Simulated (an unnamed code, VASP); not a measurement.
# MgRuO in VASP and in the unnamed code

```
CELL_PARAMETERS angstrom
3.08059 0.00000 0.00000
0.00000 3.08059 0.00000
0.00000 0.00000 4.06030
ATOMIC_POSITIONS crystal
Mg 0.50000 0.50000 0.50000
Ru 0.00000 0.00000 0.00000
O 0.50000 0.50000 0.00000
```

Alike in both runs: functional PBE; k mesh 6 × 6 × 4; occupations gaussian, width 0.1 eV; collinear spin.

The unnamed code relaxed the structure, and its values are those at the end. VASP's run is a single point on that final structure, the one shown.

|  | VASP | unnamed code |
| --- | --- | --- |
| version | VASP 6.6.1 | unnamed code |
| potentials or method | VASP PAW PBE potentials, release 64 (Mg_sv, Ru_sv, O) | scalar-relativistic, plane waves, PAW |
| plane-wave cutoff (eV) | 840 | 420 |
| valence electrons in the cell | 32 | 32 |

The unnamed code gave:

| Item | Value |
| --- | --- |
| gap on the k mesh at the Fermi level (eV) | none |
| pressure (GPa) | 0.0 |
| net moment per atom (μB) | 0.14 |
| size of the moment on the site where the two differ most (μB) | 0.34 |

**Question.** What did VASP give for the same quantities?

**Answer.** gap on the k mesh at the Fermi level (eV): none; pressure (GPa): -0.2; net moment per atom (μB): 0.14; size of the moment on the site where the two differ most (μB): 0.40.

Site moments also hang on the region over which each program counts them. A gap of «none» marks a metal or a gap that the smearing closes.

The k mesh is coarse, so the values compare programs but aren't converged.

Time and hardware:

|  | VASP | unnamed code |
| --- | --- | --- |
| wall time | not given | 58 s |
| run on | 1 core | 1 thread |
| processor | Intel Xeon 6975P-C (Granite Rapids) | Intel Xeon at 2.5 GHz (Skylake/Cascade Lake) |
| launch command | `mpirun -np 1 vasp_std > vasp.out` | `dft run input.yaml --threads 1 --pin off --max-ram 2560MiB --backend cpu --events-out ev --progress --plain --runs-dir out` |

Each run was timed once on a host shared with other jobs, which can slow it. The unnamed code's time covers its whole relaxation, of 6 steps. The unnamed code was a development build. These times show the scale of the cost.
